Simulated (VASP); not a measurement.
The system is Sn.

```
Sn
1.0
    -2.94014    2.94014    1.59930
     2.94014   -2.94014    1.59930
     2.94014    2.94014   -1.59930
Sn
2
Direct
  0.00000 0.00000 0.00000
  0.75000 0.25000 0.50000
```

- Program: VASP 6.6.1
- Task: relaxation of cell and atoms
- Functional: PBEsol
- Dispersion: D4
- Potentials or basis: VASP PAW PBE potentials, release 64 (Sn_d)
- Cutoff: 600 eV
- k mesh: 9 × 9 × 9
- Occupations: fermi-dirac, width 0.05 eV
- Spin: no spin polarisation

At the start: pressure -2.8 GPa; volume 27.65 Å³/atom.

Problem. How do energy, volume and symmetry change on relaxing?

Solution. Over 8 steps the energy falls by 13.5 meV/atom and the volume is 26.19 Å³/atom (-5.3 %); space group I4_1/amd (No. 141, to 0.1 Å) before and after.

The path:
```
step  energy change (eV)  largest force (eV/Å)  pressure (GPa)  volume (Å³)
   1              0.0000                0.0000           -2.82        55.30
   2             -0.0237                0.0000            1.15        51.49
   3             -0.0268                0.0000            0.02        52.42
   4             -0.0268                0.0000           -0.07        52.47
   5             -0.0270                0.0000           -0.07        52.47
   6             -0.0271                0.0000           -0.07        52.47
   7             -0.0271                0.0000           -0.06        52.47
   8             -0.0271                0.0000            0.06        52.39
```

Final structure:
```xyz
2
Lattice="-2.8951 2.8951 1.5625 2.8951 -2.8951 1.5625 2.8951 2.8951 -1.5625" Properties=species:S:1:pos:R:3 pbc="T T T"
Sn    0.0000    0.0000    0.0000
Sn    0.0000    2.8951    0.7813
```

Caveat: the PAW data sets were made with another functional, which shifts forces and pressure a little.

Time and hardware: the PBEsol+D4 cell relaxation behind this (2 atoms in its input) took 2.2 min (wall time) on one MPI rank of Intel Xeon 6975P-C (Granite Rapids). The command was `mpirun -np 1 vasp_std > vasp.out`. The host was shared with other jobs.
